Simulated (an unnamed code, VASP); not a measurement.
In2Fe in VASP and in the unnamed code

```
In Fe
1.0
     0.00000    3.91144    3.91144
     3.91144    0.00000    3.91144
     3.91144    3.91144    0.00000
In Fe
4 2
Direct
  0.62500 0.62500 0.62500
  0.12500 0.62500 0.62500
  0.62500 0.62500 0.12500
  0.62500 0.12500 0.62500
  0.00000 0.00000 0.00000
  0.25000 0.25000 0.25000
```

Alike in both runs: task relaxation of cell and atoms; functional PBE; k mesh 4 × 4 × 4; occupations gaussian, width 0.1 eV; collinear spin.

|  | VASP | unnamed code |
| --- | --- | --- |
| version | VASP 6.6.1 | unnamed code |
| potentials or method | VASP PAW PBE potentials, release 64 (In_d, Fe), cutoff 600 eV | scalar-relativistic, plane waves, PAW |
| valence electrons in the cell | 68 | 84 |

|  | VASP | unnamed code | unnamed code less VASP |
| --- | --- | --- | --- |
| gap on the k mesh at the Fermi level, each at its own relaxed structure (eV) | none | none | - |
| net moment per atom (μB) | 1.12 | 1.12 | +0.004 |
| size of the moment on the site where the two differ most (μB) | 3.24 | 3.37 | +0.128 |
| relaxed volume (Å³/atom) | 23.32 | 23.27 | -0.051 |
| relaxed length of the cell vector where the two differ most in proportion (Å) | 5.828 | 5.823 | -0.0042 |

Site moments also hang on the region over which each program counts them. A gap of «none» marks a metal or a gap that the smearing closes. VASP's potentials hold 68 valence electrons a cell and the unnamed code's 84, so a difference there can come from the potentials and not from the codes.

Noted on VASP's run: the volume moved by over 15 %.

How long it took:

- unnamed code: 34 s of wall time on 1 thread of an Arm Neoverse V2, started by `dft run input.yaml --threads 1 --pin off --max-ram 2560MiB --backend cpu --events-out ev --progress --plain --runs-dir out`.

Each time is that of a single run on a host shared with other jobs, which can slow it. The unnamed code's time covers its whole relaxation, of 4 steps. The unnamed code was a development build.
